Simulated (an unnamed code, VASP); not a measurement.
## Two plane-wave programs on CaO4

```
Ca O
1.0
     2.41035   -3.07547    0.00000
     2.41035    3.07547    0.00000
     0.00000    0.00000    4.61440
Ca O
1 4
Direct
  0.00000 0.00000 0.00000
  0.60876 0.39124 0.00000
  0.39124 0.60876 0.00000
  0.86162 0.86162 0.50000
  0.13838 0.13838 0.50000
```

Change from the starting cell: ordered vacancies on the cation sites of rutile (Cmmm, No. 65).

Alike in both runs: functional PBE; k mesh 4 × 4 × 6; occupations gaussian, width 0.1 eV; no spin polarisation.

The unnamed code relaxed the structure, and its values are those at the end. VASP's run is a single point on that final structure, the one shown.

|  | VASP | unnamed code |
| --- | --- | --- |
| version | VASP 6.6.1 | unnamed code |
| potentials or method | VASP PAW PBE potentials, release 64 (Ca_sv, O_h) | scalar-relativistic, plane waves, PAW |
| plane-wave cutoff (eV) | 1340 | 420 |
| valence electrons in the cell | 34 | 34 |

|  | VASP | unnamed code | unnamed code less VASP |
| --- | --- | --- | --- |
| gap on the k mesh at the Fermi level (eV) | none | none | - |
| pressure (GPa) | 0.1 | 0.1 | -0.08 |
| rms of the force components (eV/Å) | 0.005 | 0.007 | +0.0022 |

A gap of «none» marks a metal or a gap that the smearing closes.

The k mesh is coarse, so the values compare programs but aren't converged.

Time and hardware:

- unnamed code: 90 s of wall time on 1 thread of an Arm Neoverse V2, started by `dft run input.yaml --threads 1 --pin off --max-ram 2048MiB --backend cpu --events-out ev --progress --plain --runs-dir out`.

Each time is that of a single run on a host shared with other jobs, which can slow it. The unnamed code's time covers its whole relaxation, of 34 steps. The unnamed code was a development build.
